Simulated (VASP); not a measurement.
# Au in VASP: single point with PBE

Aim: the single point of Au with PBE.

Program: VASP 6.6.1. These are calculated values, not measurements. Logs are shortened: lines on timing, memory, paths and dates and some standing lists are left out, and cuts for length are marked.

## Step 1: The cell of the first run

The cell holds a slab with vacuum, 6 atoms: a = 2.942 Å, b = 2.942 Å, c = 26.009 Å, α = 90.00°, β = 90.00°, γ = 120.00°.

## Step 2: Single point, PBE

Contents of INCAR:

```
SYSTEM = Au
PREC     = Accurate       ! precision mode
ENCUT    = 400            ! plane-wave cutoff, eV
EDIFF    = 1E-6           ! SCF threshold, eV
ISMEAR   = -1             ! smearing method
SIGMA    = 0.1            ! smearing width, eV
LREAL    = .FALSE.        ! projectors in reciprocal space
LASPH    = .TRUE.         ! aspherical terms in the spheres
NELM     = 120            ! most SCF steps
ALGO     = Normal         ! electronic algorithm
ISIF     = 2              ! what is computed and relaxed
LWAVE    = .FALSE.        ! write WAVECAR
LCHARG   = .TRUE.         ! write CHGCAR
GGA      = PE             ! functional
LELF     = .TRUE.         ! ELF
LVHAR    = .TRUE.       
NBANDS   = 42             ! bands
GGA_COMPAT= .FALSE.      
NELMDL   = -8
```

Contents of KPOINTS:

```
Automatic mesh
0
G
  8 8 1
  0 0 0
```

Contents of POSCAR:

```
Au
1.0
    2.9415640000      0.0000000000      0.0000000000
   -1.4707820000      2.5474690000      0.0000000000
    0.0000000000      0.0000000000     26.0088860000
Au
6
Direct
    0.0000000000      0.0000000000      0.2691390000
    0.3333330000      0.6666670000      0.3614830000
    0.6666670000      0.3333330000      0.4538280000
    0.0000000000      0.0000000000      0.5461720000
    0.3333330000      0.6666670000      0.6385170000
    0.6666670000      0.3333330000      0.7308610000
```

Potentials or basis: VASP PAW PBE potentials, release 64 (Au).

Run with:

```sh
cat potpaw_PBE.64/Au/POTCAR > POTCAR
mpirun -np 1 vasp_std > vasp.out
```

OUTCAR:

```text
SYSTEM = Au
   PREC = Accurate
   ENCUT = 400
   EDIFF = 1E-6
   ISMEAR = -1
   LREAL = .FALSE.
   LASPH = .TRUE.
   NELM = 120
   ISIF = 2
   GGA = PE
   NELMDL = -8

 ion  position               nearest neighbor table
   1  0.000  0.000  0.269-   2 2.94   2 2.94   2 2.94
   2  0.333  0.667  0.361-   1 2.94   1 2.94   1 2.94   3 2.94   3 2.94   3 2.94
   3  0.667  0.333  0.454-   4 2.94   4 2.94   4 2.94   2 2.94   2 2.94   2 2.94
   4  0.000  0.000  0.546-   3 2.94   3 2.94   3 2.94   5 2.94   5 2.94   5 2.94
   5  0.333  0.667  0.639-   6 2.94   6 2.94   6 2.94   4 2.94   4 2.94   4 2.94
   6  0.667  0.333  0.731-   5 2.94   5 2.94   5 2.94

  LATTYP: Found a hexagonal cell.
 ALAT       =     2.9415640000
 C/A-ratio  =     8.8418562370

  Lattice vectors:

 A1 = (   2.9415640000,   0.0000000000,   0.0000000000)
 A2 = (  -1.4707820000,   2.5474690000,   0.0000000000)
 A3 = (   0.0000000000,   0.0000000000,  26.0088860000)

Analysis of symmetry for initial positions (statically):
=====================================================================
 Subroutine PRICEL returns:
 Original cell was already a primitive cell.

 Routine SETGRP: Setting up the symmetry group for a
 hexagonal supercell.

 Subroutine GETGRP returns: Found 12 space group operations
 (whereof  6 operations were pure point group operations)
 out of a pool of 24 trial point group operations.

The static configuration has the point symmetry C_3v.
 The point group associated with its full space group is D_3d.

Analysis of symmetry for dynamics (positions and initial velocities):
=====================================================================
 Subroutine PRICEL returns:
 Original cell was already a primitive cell.

 Routine SETGRP: Setting up the symmetry group for a
 hexagonal supercell.

 Subroutine GETGRP returns: Found 12 space group operations
 (whereof  6 operations were pure point group operations)
 out of a pool of 24 trial point group operations.

The dynamic configuration has the point symmetry C_3v.
 The point group associated with its full space group is D_3d.

 Subroutine INISYM returns: Found 12 space group operations
 (whereof  6 operations are pure point group operations),
 and found     1 'primitive' translations

----------------------------------------------------------------------------------------

                                     Primitive cell

  volume of cell :     194.8987

  direct lattice vectors                    reciprocal lattice vectors
     2.941564000  0.000000000  0.000000000     0.339955208  0.196273242  0.000000000
    -1.470782000  2.547469000  0.000000000     0.000000000  0.392546484  0.000000000
     0.000000000  0.000000000 26.008886000     0.000000000  0.000000000  0.038448398

  length of vectors
     2.941564000  2.941563869 26.008886000     0.392546467  0.392546484  0.038448398

  position of ions in fractional coordinates (direct lattice)
     0.000000000  0.000000000  0.269139000
     0.333333000  0.666667000  0.361483000
     0.666667000  0.333333000  0.453828000
     0.000000000  0.000000000  0.546172000
     0.333333000  0.666667000  0.638517000
     0.666667000  0.333333000  0.730861000

  ion indices of the primitive-cell ions
   primitive index   ion index
                 1           1
                 2           2
                 3           3
                 4           4
                 5           5
                 6           6

----------------------------------------------------------------------------------------

 KPOINTS: Automatic mesh

Automatic generation of k-mesh.
 Grid dimensions read from file:
 generate k-points for:    8    8    1

 Generating k-lattice:

  Cartesian coordinates                     Fractional coordinates (reciprocal lattice)
     0.042494401  0.024534155  0.000000000     0.125000000  0.000000000  0.000000000
     0.000000000  0.049068311  0.000000000     0.000000000  0.125000000  0.000000000
     0.000000000  0.000000000  0.038448398     0.000000000  0.000000000  1.000000000

  Length of vectors
     0.049068308  0.049068311  0.038448398

  Shift w.r.t. Gamma in fractional coordinates (k-lattice)
     0.000000000  0.000000000  0.000000000

 Subroutine IBZKPT returns following result:
 ===========================================

 Found     10 irreducible k-points:

 Following reciprocal coordinates:
            Coordinates               Weight
  0.000000  0.000000  0.000000      1.000000
  0.125000  0.000000  0.000000      6.000000
  0.250000  0.000000  0.000000      6.000000
  0.375000  0.000000  0.000000      6.000000
  0.500000  0.000000  0.000000      3.000000
  0.125000  0.125000  0.000000      6.000000
  0.250000  0.125000  0.000000     12.000000
  0.375000  0.125000  0.000000     12.000000
  0.250000  0.250000  0.000000      6.000000
  0.375000  0.250000  0.000000      6.000000
   k-points           NKPTS =     10   k-points in BZ     NKDIM =     10   number of bands    NBANDS=     42
   number of dos      NEDOS =    301   number of ions     NIONS =      6
   total plane-waves  NPLWV =  72000
   dimension x,y,z NGX =    20 NGY =   20 NGZ =  180
   dimension x,y,z NGXF=    40 NGYF=   40 NGZF=  360
   ions per type =               6
   NGX,Y,Z   is equivalent  to a cutoff of  11.30, 11.30, 11.51 a.u.
   NGXF,Y,Z  is equivalent  to a cutoff of  22.61, 22.61, 23.01 a.u.
 SYSTEM =  Au
   PREC   = accura    normal or accurate (medium, high low for compatibility)
   ISTART =      0    job   : 0-new  1-cont  2-samecut
   ICHARG =      2    charge: 1-file 2-atom 10-const
   ISPIN  =      1    spin polarized calculation?
   LNONCOLLINEAR =      F non collinear calculations
   LSORBIT =      F    spin-orbit coupling
   LASPH  =      T    aspherical Exc in radial PAW
   ENCUT  =  400.0 eV  29.40 Ry    5.42 a.u.   4.80  4.80 42.41*2*pi/ulx,y,z
   NELM   =    120;   NELMIN=  2; NELMDL= -8     # of ELM steps
   EDIFF  = 0.1E-05   stopping-criterion for ELM
   LREAL  =      F    real-space projection
   EDIFFG = 0.1E-04   stopping-criterion for IOM
   NSW    =      0    number of steps for IOM
   IBRION =     -1    ionic relax: 0-MD 1-quasi-New 2-CG
   NFREE  =      0    steps in history (QN), initial steepest desc. (CG)
   ISIF   =      2    stress and relaxation
   ISYM   =      2    0-nonsym 1-usesym 2-fastsym
   POTIM  = 0.5000    time-step for ionic-motion
   TEBEG  =    0.0;   TEEND  =   0.0 temperature during run
   PSTRESS=    0.0 pullay stress
   NELECT =      66.0000    total number of electrons
   NUPDOWN=      -1.0000    fix difference up-down
   EMIN   =  10.00;   EMAX   =-10.00  energy-range for DOS
   EFERMI =   0.00;   METHOD = LEGACY
   ISMEAR =    -1;   SIGMA  =   0.10  broadening in eV -4-tet -1-fermi 0-gaus
   EFERMI_NEDOS =   21; number of points for ismear=-14 and -15
   IALGO  =     38    algorithm
   IMIX   =      4    mixing-type and parameters
     AMIX     =   0.40;   BMIX     =  1.00
     AMIX_MAG =   1.60;   BMIX_MAG =  1.00
  volume/ion in A,a.u.               =      32.48       219.21
  Fermi-wavevector in a.u.,A,eV,Ry     =   1.141090  2.156347 17.715955  1.302086
  Thomas-Fermi vector in A             =   2.277791
   LORBIT       =      0    0 simple, 1 ext, 2 COOP (PROOUT), +10 PAW based schemes
   GGA     = PE    functional components
   LHFCALC =     F    Hartree Fock is set to
   AEXX    =    0.0000 exact exchange contribution
   IVDW    =     0    specifies the selected vdW correction
   LEPSILON=     F    determine dielectric tensor
   LRPA    =     F    only Hartree local field effects (RPA)
 non-spin polarized calculation
  energy-cutoff  :      400.00
  volume of cell :      194.90
 maximum number of plane-waves:      3568
 NGX is ok and might be reduce to    20

 number of electron      65.9999996 magnetization

 Free energy of the ion-electron system (eV)
  ---------------------------------------------------
  ext. energy  EPLUGINS =         0.00000000
  ---------------------------------------------------
  free energy    TOTEN  =       -18.61894399 eV

  energy without entropy =      -18.53408827  energy(sigma->0) =      -18.57651613

 E-fermi :   2.4052     XC(G=0):  -7.4688

 val. band max:        2.2415370452   @ k =   0.5000   0.0000   0.0000
 cond. band min:       2.4603812950   @ k =   0.2500   0.2500   0.0000
 fundamental gap:      0.2188442498
 Fermi energy:         2.4052347462

 k-point     1 :       0.0000    0.0000    0.0000
  band No.  band energies     occupation
      1      -6.6032      2.00000
      2      -6.0432      2.00000
      3      -5.2336      2.00000
      4      -4.5370      2.00000
      5      -4.2745      2.00000
      6      -4.2625      2.00000
[... 34 lines left out ...]
     41       8.5799      0.00000
     42      10.3661      0.00000

 k-point     2 :       0.1250    0.0000    0.0000
  band No.  band energies     occupation
      1      -6.1548      2.00000
      2      -5.6074      2.00000
      3      -4.8088      2.00000
      4      -4.1229      2.00000
      5      -3.8989      2.00000
      6      -3.8674      2.00000
[... 34 lines left out ...]
     41       8.8819      0.00000
     42      10.6804      0.00000

 k-point     3 :       0.2500    0.0000    0.0000
  band No.  band energies     occupation
      1      -5.0200      2.00000
      2      -4.5812      2.00000
      3      -3.9743      2.00000
      4      -3.5199      2.00000
      5      -3.2767      2.00000
      6      -3.1479      2.00000
[... 34 lines left out ...]
     41       9.8059      0.00000
     42      11.3005      0.00000

 k-point     4 :       0.3750    0.0000    0.0000
  band No.  band energies     occupation
      1      -4.2444      2.00000
      2      -3.8974      2.00000
      3      -3.8522      2.00000
      4      -3.6442      2.00000
      5      -3.5100      2.00000
      6      -3.3465      2.00000
[... 214 lines left out ...]
     41       8.6733      0.00000
     42       9.6330      0.00000

 k-point     9 :       0.2500    0.2500    0.0000
  band No.  band energies     occupation
      1      -3.4313      2.00000
      2      -3.4253      2.00000
      3      -3.2179      2.00000
      4      -3.1194      2.00000
      5      -3.0355      2.00000
      6      -2.7770      2.00000
[... 34 lines left out ...]
     41       8.8490      0.00000
     42       9.2992      0.00000

 k-point    10 :       0.3750    0.2500    0.0000
  band No.  band energies     occupation
      1      -3.3968      2.00000
      2      -3.3171      2.00000
      3      -3.0961      2.00000
      4      -3.0484      2.00000
      5      -2.8947      2.00000
      6      -2.7874      2.00000
[... 34 lines left out ...]
     41       8.3412      0.00000
     42       8.4611      0.00000

------------------------ aborting loop because EDIFF is reached ----------------------------------------

  FORCE on cell =-STRESS in cart. coord.  units (eV):
  Direction    XX          YY          ZZ          XY          YZ          ZX
  --------------------------------------------------------------------------------------
  -------------------------------------------------------------------------------------
  Total       -2.7259194     -2.7259191      0.1295723      0.0000000      0.0000000      0.0000000
  in kB      -22.4085955    -22.4085928      1.0651578      0.0000000      0.0000000      0.0000000
  external PRESSURE =     -14.5840102 kB  Pullay stress =       0.0000000 kB

 VOLUME and BASIS-vectors are now :
 -----------------------------------------------------------------------------
  energy-cutoff  :      400.00
  volume of cell :      194.90
      direct lattice vectors                 reciprocal lattice vectors
     2.941564000  0.000000000  0.000000000     0.339955208  0.196273242  0.000000000
    -1.470782000  2.547469000  0.000000000     0.000000000  0.392546484  0.000000000
     0.000000000  0.000000000 26.008886000     0.000000000  0.000000000  0.038448398

 POSITION                                       TOTAL-FORCE (eV/Angst)
 -----------------------------------------------------------------------------------
      0.00000      0.00000      7.00001        -0.000000     -0.000000     -0.146308
     -0.00000      1.69831      9.40177        -0.000000     -0.000000      0.237406
      1.47078      0.84916     11.80356         0.000000      0.000000     -0.065966
      0.00000      0.00000     14.20533        -0.000000     -0.000000      0.065966
     -0.00000      1.69831     16.60712         0.000000      0.000000     -0.237406
      1.47078      0.84916     19.00888         0.000000      0.000000      0.146308
 -----------------------------------------------------------------------------------
    total drift:                               -0.000021      0.000012     -0.000192

  FREE ENERGIE OF THE ION-ELECTRON SYSTEM (eV)
  ---------------------------------------------------
  free  energy   TOTEN  =       -18.6189439918 eV

  energy  without entropy=      -18.5340882733  energy(sigma->0) =      -18.57651613
```

Run time: 94 s. Hardware: 1 thread of Intel Xeon 8481C, shared host; peak memory 0.26 GiB.

Results:

```yaml
Free_energy: -18.6189 eV
Largest_force: 0.237 eV/Å
Band_gap_on_the_k_mesh: zero (bands 33 and 34 overlap by 4.39 eV)
```

Forces on the atoms (eV/Å):
```
Au   0.000  0.000 -0.146
Au   0.000  0.000  0.237
Au   0.000  0.000 -0.066
Au   0.000  0.000  0.066
Au   0.000  0.000 -0.237
Au   0.000  0.000  0.146
```

Caveat: there is no dipole correction, which matters where the two faces differ; spin-orbit coupling is left out, which moves the levels of the heavy elements.

The gap in the log of VASP goes by the Fermi energy; the results here count the filled bands.